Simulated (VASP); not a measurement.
# GaN: single point with r2SCAN

GaN:

```
CELL_PARAMETERS angstrom
3.37408 0.00000 0.00000
-1.68704 2.92204 0.00000
0.00000 0.00000 5.03810
ATOMIC_POSITIONS crystal
Ga 0.66667 0.33333 0.49290
Ga 0.33333 0.66667 0.99290
N 0.66667 0.33333 0.88210
N 0.33333 0.66667 0.38210
```

This cell differs from its parent crystal: biaxial strain in the a-b plane: +6.0 %, then relaxed in part.

```
Program             : VASP 6.6.1
Task                : single point
Functional          : r2SCAN
Potentials or basis : VASP PAW PBE potentials, release 64 (Ga_d, N)
Cutoff              : 520 eV
k mesh              : 12 × 12 × 6
Occupations         : gaussian, width 0.02 eV
Spin                : no spin polarisation
```

| Quantity | Value |
| --- | --- |
| Pressure | -13.3 GPa |
| Largest force | 0.018 eV/Å |
| Band gap on the k mesh | 1.54 eV |

Forces on the atoms (eV/Å):
```
Ga   0.000  0.000 -0.018
Ga   0.000  0.000 -0.018
N    0.000  0.000  0.018
N    0.000  0.000  0.018
```

Stress tensor (GPa, compression positive):
```
-20.36   0.00   0.00
  0.00 -20.36   0.00
  0.00   0.00   0.92
```

Levels at points of the mesh, in eV from the valence-band top:
| k point | band 15 | band 16 | band 17 | band 18 | band 19 | band 20 | band 21 | band 22 |
| --- | --- | --- | --- | --- | --- | --- | --- | --- |
| (0.00, 0.00, 0.00) | -1.52 | -0.30 | -0.30 | 0.00 | 1.54 | 3.14 | 9.17 | 9.17 |
| (0.50, 0.00, 0.00) | -4.04 | -3.07 | -2.11 | -1.11 | 4.46 | 5.32 | 6.80 | 8.52 |
| (0.00, 0.00, 0.50) | -0.92 | -0.92 | -0.92 | -0.92 | 3.73 | 3.73 | 8.84 | 8.84 |
| (0.50, 0.00, 0.50) | -2.17 | -2.17 | -1.58 | -1.58 | 4.53 | 4.53 | 7.79 | 7.79 |

It took 4 min on 1 thread of Intel(R) Xeon(R) 6975P-C (Granite Rapids), with other jobs on the host, peak memory 0.24 GiB.

Caveat: the cell differs from its parent crystal (biaxial strain in the a-b plane: +6.0 %, then relaxed in part); the stress differs along the axes, from -20 to 1 GPa; the PAW data sets were made with another functional, which shifts forces and pressure a little.
